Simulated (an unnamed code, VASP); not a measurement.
WS2 in VASP and in the unnamed code

INCAR

```
PREC = Accurate
ENCUT = 400
EDIFF = 1E-6
ISMEAR = 0
SIGMA = 0.04
LREAL = F
LASPH = T
NELM = 120
ALGO = Normal
ISIF = 2
LWAVE = F
LCHARG = F
LDIPOL = T
IDIPOL = 3
DIPOL = 0.5 0.5 0.653
GGA = CA
NBANDS = 20
GGA_COMPAT = F
NELMDL = -8
```

Contents of KPOINTS:

```
regular mesh
0
Gamma
  12 12 1
```

POSCAR

```
WS2
1.0
    3.1258061386      0.0000000000      0.0000000000
   -1.5629030693      2.7070275233      0.0000000000
    0.0000000000      0.0000000000     24.8940815887
S W
2 1
Direct
    0.3333333333      0.6666666667      0.5897064251
    0.3333333333      0.6666666667      0.7165071433
    1.0000000000      0.0000000000      0.6539947712
```

Input for the unnamed code:

```yaml
crystal:
  lattice:
    - [3.1258061386, 0.0, 0.0]
    - [-1.5629030693, 2.7070275233, 0.0]
    - [0.0, 0.0, 24.8940815887]
  atoms:
    - { symbol: S, position: [0.3333333333, 0.6666666667, 0.5897064251] }
    - { symbol: W, position: [1.0, 0.0, 0.6539947712] }
    - { symbol: S, position: [0.3333333333, 0.6666666667, 0.7165071433] }
basis:
  ecutwfc: 420
kpoints:
  mp_grid: { grid: [12, 12, 1] }
hamiltonian:
  xc: lda
  pseudopotentials: { kind: paw, paw: { folder: soft_1 } }
scf:
  occupations: { method: gaussian, width: 0.04 }
  n_extra_bands: 7
  max_iter: 160
output:
  forces: true
  eigenvalues: true
  write_density: true
  write_potential: true
  elf: true
  volumetric_format: npy
efield:
  axis: 3
  dipole_correction: true
```

Alike in both runs: task single point; functional LDA; k mesh 12 × 12 × 1; occupations gaussian, width 0.04 eV; no spin polarisation.

```csv
,VASP,unnamed code
version,VASP 6.6.1,unnamed code
potentials or method,"VASP PAW LDA potentials, release 64 (S, W_sv), cutoff 400 eV","scalar-relativistic, plane waves, PAW"
valence electrons in the cell,26,26
```

The unnamed code gave:

```
gap on the k mesh at the Fermi level (eV) : 1.94
least direct gap on the mesh (eV)         : 2.03
rms of the force components (eV/Å)        : 0.341
```

Q: Which values does VASP return?

A: gap on the k mesh at the Fermi level (eV): 1.95; least direct gap on the mesh (eV): 2.04; rms of the force components (eV/Å): 0.331.

The unnamed code warns that its potentials were made for another functional, while VASP's fit it. LDA's correlation is that of Perdew and Zunger in VASP and of Perdew and Wang (1992) in the unnamed code. The unnamed code's warnings: xc potential rough in thin density.

Spin-orbit coupling is off throughout.

How long it took:

- unnamed code: 5.8 s of wall time on 2 threads of an Intel Xeon Platinum 8259CL (Skylake/Cascade Lake), started by `dft run input.yaml --threads 2 --pin off --max-ram 5120MiB --backend cpu --events-out ev --progress --plain --runs-dir out`.

Each run was timed once on a shared host, so it is rough. A run may also have computed things that aren't shown. The unnamed code was a development build.
